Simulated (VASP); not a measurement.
# Al12H2C in VASP: single point with PBEsol

Aim: the single point of Al12H2C with PBEsol.

All numbers are computed with VASP 6.6.1; they aren't measurements. Logs are shortened: lines on timing, memory, paths and dates and some standing lists are left out, and cuts for length are marked.

### Step 1. The cell of the first run

The cell holds a slab with vacuum, 15 atoms: a = 5.728 Å, b = 5.728 Å, c = 15.677 Å, α = 90.00°, β = 90.00°, γ = 60.00°.

### Step 2. Single point, PBEsol

Input file INCAR:

```
SYSTEM = Al12H2C
ALGO = Normal ; EDIFF = 1E-6
ENCUT = 520 ; GGA = PS
GGA_COMPAT = .False. ; ISIF = 2
ISMEAR = 0 ; LASPH = .True.
LCHARG = .False. ; LREAL = .False.
LWAVE = .False. ; NBANDS = 34
NELM = 120 ; NELMDL = -8
PREC = Accurate ; SIGMA = 0.1
```

Input file KPOINTS:

```
k-points
0
Gamma
  3 3 1
  0 0 0
```

Input file POSCAR:

```
Al12H2C
1.0
    5.7275650000      0.0000000000      0.0000000000
    2.8637820000      4.9602170000      0.0000000000
    0.0000000000      0.0000000000     15.6765370000
Al C H
12 1 2
Direct
    0.1666666208      0.1666667003      0.0637895984
    0.6666667081      0.1666667003      0.0637895984
    0.1666666712      0.6666665995      0.0637895984
    0.6666667585      0.6666665995      0.0637895984
   -0.1678747871      0.3348700269      0.2086249661
    0.3332597810      0.3334513389      0.2162636429
   -0.1672275247      0.8328240478      0.2083102920
    0.3347268264      0.8321615768      0.2085473979
    0.0002033045      0.0005005829      0.3477223318
    0.4917280650      0.0172700106      0.3622125856
    0.0166777310      0.4922837045      0.3621051639
    0.4922173644      0.4925165572      0.3621234715
    0.6669566295      0.6673631416      0.4203893373
    1.3339545316      0.3345232678      0.4312743305
    0.6668448650      0.6671198054      0.4907749077
```

Potentials or basis: VASP PAW PBE potentials, release 64 (Al, C, H).

The run is started by

```
> cat potpaw_PBE.64/Al/POTCAR potpaw_PBE.64/C/POTCAR potpaw_PBE.64/H/POTCAR > POTCAR
> mpirun -np 1 vasp_std > vasp.out
```

OUTCAR:

```text
SYSTEM = Al12H2C
   EDIFF = 1E-6
   ENCUT = 520
   GGA = PS
   ISIF = 2
   ISMEAR = 0
   LASPH = .True.
   LREAL = .False.
   NELM = 120
   NELMDL = -8
   PREC = Accurate

 ion  position               nearest neighbor table
   1  0.167  0.167  0.064-   8 2.81   5 2.81   2 2.86   4 2.86   3 2.86   3 2.86   2 2.86   4 2.86
                             6 2.91
   2  0.667  0.167  0.064-   7 2.81   5 2.81   1 2.86   4 2.86   3 2.86   3 2.86   4 2.86   1 2.86
                             6 2.91
   3  0.167  0.667  0.064-   7 2.81   8 2.81   4 2.86   1 2.86   2 2.86   2 2.86   1 2.86   4 2.86
                             6 2.91
   4  0.667  0.667  0.064-   7 2.80   8 2.80   5 2.80   3 2.86   1 2.86   2 2.86   2 2.86   3 2.86
                             1 2.86
   5  0.832  0.335  0.209-   9 2.74   4 2.80   2 2.81   1 2.81   8 2.85   7 2.85   6 2.86   6 2.87
                             7 2.87   8 2.88  12 2.94  11 2.94
   6  0.333  0.333  0.216-  11 2.77  10 2.77  12 2.78   8 2.86   5 2.86   7 2.87   7 2.87   5 2.87
                             8 2.87   3 2.91   1 2.91   2 2.91
   7  0.833  0.833  0.208-   9 2.75   4 2.80   2 2.81   3 2.81   5 2.85   8 2.85   6 2.87   6 2.87
                             8 2.87   5 2.87  11 2.94  10 2.95
   8  0.335  0.832  0.209-   9 2.74   4 2.80   3 2.81   1 2.81   5 2.85   7 2.85   6 2.86   6 2.87
                             7 2.87   5 2.88  12 2.94  10 2.95
   9  0.000  0.001  0.348-   5 2.74   8 2.74   7 2.75  10 2.87  11 2.87  12 2.87  12 2.87  11 2.87
                            10 2.87
  10  0.492  0.017  0.362-  14 1.91  13 1.96  11 2.72  12 2.72   6 2.77   9 2.87   9 2.87   7 2.95
                             8 2.95  12 3.00  11 3.01
  11  0.017  0.492  0.362-  14 1.91  13 1.96  10 2.72  12 2.72   6 2.77   9 2.87   9 2.87   7 2.94
                             5 2.94  12 3.00  10 3.01
  12  0.492  0.493  0.362-  14 1.91  13 1.96  10 2.72  11 2.72   6 2.78   9 2.87   9 2.87   5 2.94
                             8 2.94  11 3.00  10 3.00
  13  0.667  0.667  0.420-  15 1.10  12 1.96  11 1.96  10 1.96
  14  0.334  0.335  0.431-  12 1.91  10 1.91  11 1.91
  15  0.667  0.667  0.491-  13 1.10

  LATTYP: Found a hexagonal cell.
 ALAT       =     5.7275649303
 C/A-ratio  =     2.7370334847

  Lattice vectors:

 A1 = (  -2.8637820000,  -4.9602170000,   0.0000000000)
 A2 = (   5.7275650000,   0.0000000000,   0.0000000000)
 A3 = (   0.0000000000,   0.0000000000,  15.6765370000)

Analysis of symmetry for initial positions (statically):
=====================================================================
 Subroutine PRICEL returns:
 Original cell was already a primitive cell.

 Routine SETGRP: Setting up the symmetry group for a
 hexagonal supercell.

 Subroutine GETGRP returns: Found  1 space group operations
 (whereof  1 operations were pure point group operations)
 out of a pool of 24 trial point group operations.

The static configuration has the point symmetry C_1 .

Analysis of symmetry for dynamics (positions and initial velocities):
=====================================================================
 Subroutine PRICEL returns:
 Original cell was already a primitive cell.

 Routine SETGRP: Setting up the symmetry group for a
 hexagonal supercell.

 Subroutine GETGRP returns: Found  1 space group operations
 (whereof  1 operations were pure point group operations)
 out of a pool of 24 trial point group operations.

The dynamic configuration has the point symmetry C_1 .

 Subroutine INISYM returns: Found  1 space group operations
 (whereof  1 operations are pure point group operations),
 and found     1 'primitive' translations

----------------------------------------------------------------------------------------

                                     Primitive cell

  volume of cell :     445.3699

  direct lattice vectors                    reciprocal lattice vectors
     5.727565000  0.000000000  0.000000000     0.174594265 -0.100802024  0.000000000
     2.863782000  4.960217000  0.000000000     0.000000000  0.201604083  0.000000000
     0.000000000  0.000000000 15.676537000     0.000000000  0.000000000  0.063789598

  length of vectors
     5.727565000  5.727564930 15.676537000     0.201604081  0.201604083  0.063789598

  position of ions in fractional coordinates (direct lattice)
     0.166666621  0.166666700  0.063789598
     0.666666708  0.166666700  0.063789598
     0.166666671  0.666666599  0.063789598
     0.666666758  0.666666599  0.063789598
[... 44 lines left out ...]

  Length of vectors
     0.067201360  0.067201361  0.063789598

  Shift w.r.t. Gamma in fractional coordinates (k-lattice)
     0.000000000  0.000000000  0.000000000

 Subroutine IBZKPT returns following result:
 ===========================================

 Found      5 irreducible k-points:

 Following reciprocal coordinates:
            Coordinates               Weight
  0.000000  0.000000  0.000000      1.000000
  0.333333  0.000000  0.000000      2.000000
  0.333333  0.333333  0.000000      2.000000
  0.000000  0.333333  0.000000      2.000000
 -0.333333  0.333333  0.000000      2.000000
   k-points           NKPTS =      5   k-points in BZ     NKDIM =      5   number of bands    NBANDS=     34
   number of dos      NEDOS =    301   number of ions     NIONS =     15
   total plane-waves  NPLWV = 276480
   dimension x,y,z NGX =    48 NGY =   48 NGZ =  120
   dimension x,y,z NGXF=    96 NGYF=   96 NGZF=  240
   ions per type =              12   1   2
   NGX,Y,Z   is equivalent  to a cutoff of  13.93, 13.93, 12.73 a.u.
   NGXF,Y,Z  is equivalent  to a cutoff of  27.86, 27.86, 25.45 a.u.
 SYSTEM =  Al12H2C
   PREC   = accura    normal or accurate (medium, high low for compatibility)
   ISTART =      0    job   : 0-new  1-cont  2-samecut
   ICHARG =      2    charge: 1-file 2-atom 10-const
   ISPIN  =      1    spin polarized calculation?
   LNONCOLLINEAR =      F non collinear calculations
   LSORBIT =      F    spin-orbit coupling
   LASPH  =      T    aspherical Exc in radial PAW
   ENCUT  =  520.0 eV  38.22 Ry    6.18 a.u.  10.65 10.65 29.15*2*pi/ulx,y,z
   NELM   =    120;   NELMIN=  2; NELMDL= -8     # of ELM steps
   EDIFF  = 0.1E-05   stopping-criterion for ELM
   LREAL  =      F    real-space projection
   EDIFFG = 0.1E-04   stopping-criterion for IOM
   NSW    =      0    number of steps for IOM
   IBRION =     -1    ionic relax: 0-MD 1-quasi-New 2-CG
   NFREE  =      0    steps in history (QN), initial steepest desc. (CG)
   ISIF   =      2    stress and relaxation
   ISYM   =      2    0-nonsym 1-usesym 2-fastsym
   POTIM  = 0.5000    time-step for ionic-motion
   TEBEG  =    0.0;   TEEND  =   0.0 temperature during run
   PSTRESS=    0.0 pullay stress
   NELECT =      42.0000    total number of electrons
   NUPDOWN=      -1.0000    fix difference up-down
   EMIN   =  10.00;   EMAX   =-10.00  energy-range for DOS
   EFERMI =   0.00;   METHOD = LEGACY
   ISMEAR =     0;   SIGMA  =   0.10  broadening in eV -4-tet -1-fermi 0-gaus
   EFERMI_NEDOS =   21; number of points for ismear=-14 and -15
   IALGO  =     38    algorithm
   IMIX   =      4    mixing-type and parameters
     AMIX     =   0.40;   BMIX     =  1.00
     AMIX_MAG =   1.60;   BMIX_MAG =  1.00
  volume/ion in A,a.u.               =      29.69       200.37
  Fermi-wavevector in a.u.,A,eV,Ry     =   0.745162  1.408153  7.554868  0.555267
  Thomas-Fermi vector in A             =   1.840685
   LORBIT       =      0    0 simple, 1 ext, 2 COOP (PROOUT), +10 PAW based schemes
   GGA     = PS    functional components
   LHFCALC =     F    Hartree Fock is set to
   AEXX    =    0.0000 exact exchange contribution
   IVDW    =     0    specifies the selected vdW correction
   LEPSILON=     F    determine dielectric tensor
   LRPA    =     F    only Hartree local field effects (RPA)
 non-spin polarized calculation
 Gauss-broadening in eV      SIGMA  =   0.10
  energy-cutoff  :      520.00
  volume of cell :      445.37
 maximum number of plane-waves:     12018
 NGX is ok and might be reduce to    42

 number of electron      42.0000000 magnetization

 Free energy of the ion-electron system (eV)
  ---------------------------------------------------
  ext. energy  EPLUGINS =         0.00000000
  ---------------------------------------------------
  free energy    TOTEN  =       -61.80138655 eV

  energy without entropy =      -61.76686221  energy(sigma->0) =      -61.78412438

 E-fermi :   1.5479     XC(G=0):  -5.9005

 val. band max:        1.5185776904   @ k =   0.3333   0.3333   0.0000
 cond. band min:       1.7778311962   @ k =   0.0000   0.3333   0.0000
 fundamental gap:      0.2592535058
 Fermi energy:         1.5479495147

 k-point     1 :       0.0000    0.0000    0.0000
  band No.  band energies     occupation
      1     -10.4943      2.00000
      2      -8.7979      2.00000
      3      -7.1756      2.00000
      4      -5.4154      2.00000
      5      -4.2644      2.00000
      6      -3.3544      2.00000
[... 169 lines left out ...]
     32       4.8686      0.00000
     33       5.2225      0.00000
 [bands above 33 left out]

------------------------ aborting loop because EDIFF is reached ----------------------------------------

  FORCE on cell =-STRESS in cart. coord.  units (eV):
  Direction    XX          YY          ZZ          XY          YZ          ZX
  --------------------------------------------------------------------------------------
  -------------------------------------------------------------------------------------
  Total       -3.0003729     -3.0445893      0.1239026      0.0293812     -0.0243447     -0.0229628
  in kB      -10.7935669    -10.9526313      0.4457281      0.1056962     -0.0875779     -0.0826064
  external PRESSURE =      -7.1001567 kB  Pullay stress =       0.0000000 kB

 VOLUME and BASIS-vectors are now :
 -----------------------------------------------------------------------------
  energy-cutoff  :      520.00
  volume of cell :      445.37
      direct lattice vectors                 reciprocal lattice vectors
     5.727565000  0.000000000  0.000000000     0.174594265 -0.100802024  0.000000000
     2.863782000  4.960217000  0.000000000     0.000000000  0.201604083  0.000000000
     0.000000000  0.000000000 15.676537000     0.000000000  0.000000000  0.063789598

 POSITION                                       TOTAL-FORCE (eV/Angst)
 -----------------------------------------------------------------------------------
      1.43189      0.82670      1.00000        -0.094885     -0.054368      0.068270
      4.29567      0.82670      1.00000         0.094811     -0.053334      0.060886
      2.86378      3.30681      1.00000         0.000556      0.109306      0.059418
      5.72757      3.30681      1.00000         0.001514      0.001523     -0.185254
      5.72505      1.66103      3.27052         0.015833      0.015022     -0.025215
      2.86370      1.65399      3.39026        -0.008075     -0.008151     -0.007896
      7.15478      4.13099      3.26558        -0.024457     -0.010938      0.005202
      4.30030      4.12770      3.26930         0.023891      0.008598     -0.017276
      0.00260      0.00248      5.45108        -0.002051     -0.001185      0.016604
      2.86586      0.08566      5.67824         0.002482      0.003438     -0.002963
      1.50532      2.44183      5.67655         0.007099     -0.001167      0.001458
      4.22967      2.44299      5.67684        -0.019682     -0.010671     -0.003770
      5.73122      3.31027      6.59025         0.005401      0.004354     -0.004367
      2.87075      1.65931      6.76089        -0.004243     -0.002857     -0.008002
      5.72988      3.30906      7.69365         0.001806      0.000429      0.042904
 -----------------------------------------------------------------------------------
    total drift:                               -0.000041     -0.000035      0.000049

  FREE ENERGIE OF THE ION-ELECTRON SYSTEM (eV)
  ---------------------------------------------------
  free  energy   TOTEN  =       -61.8013865517 eV

  energy  without entropy=      -61.7668622117  energy(sigma->0) =      -61.78412438
```

It took 5.1 min on 1 thread of Intel Xeon 8481C, shared host; peak memory 0.62 GiB.

What came out:

* Free energy: -61.8014 eV
* Largest force: 0.185 eV/Å
* Band gap on the k mesh: zero (bands 21 and 22 overlap by 0.38 eV)

Forces in eV/Å, atoms in the order of the input:
```
Al  -0.095 -0.054  0.068
Al   0.095 -0.053  0.061
Al   0.001  0.109  0.059
Al   0.002  0.002 -0.185
Al   0.016  0.015 -0.025
Al  -0.008 -0.008 -0.008
Al  -0.024 -0.011  0.005
Al   0.024  0.009 -0.017
Al  -0.002 -0.001  0.017
Al   0.002  0.003 -0.003
Al   0.007 -0.001  0.001
Al  -0.020 -0.011 -0.004
C    0.005  0.004 -0.004
H   -0.004 -0.003 -0.008
H    0.002  0.000  0.043
```

Levels at points of the mesh, in eV from the Fermi level:
```
           k point  band 18  band 19  band 20  band 21  band 22  band 23  band 24  band 25
(0.00, 0.00, 0.00)    -1.84    -1.83    -1.56    -1.13    -0.41    -0.41     0.45     1.42
```

Caveat: the k points lie up to 0.42 Å⁻¹ apart; there is no dipole correction, which matters where the two faces differ; the PAW data sets were made with another functional, which shifts forces and pressure a little.

The gap in the log of VASP goes by the Fermi energy; the results here count the filled bands.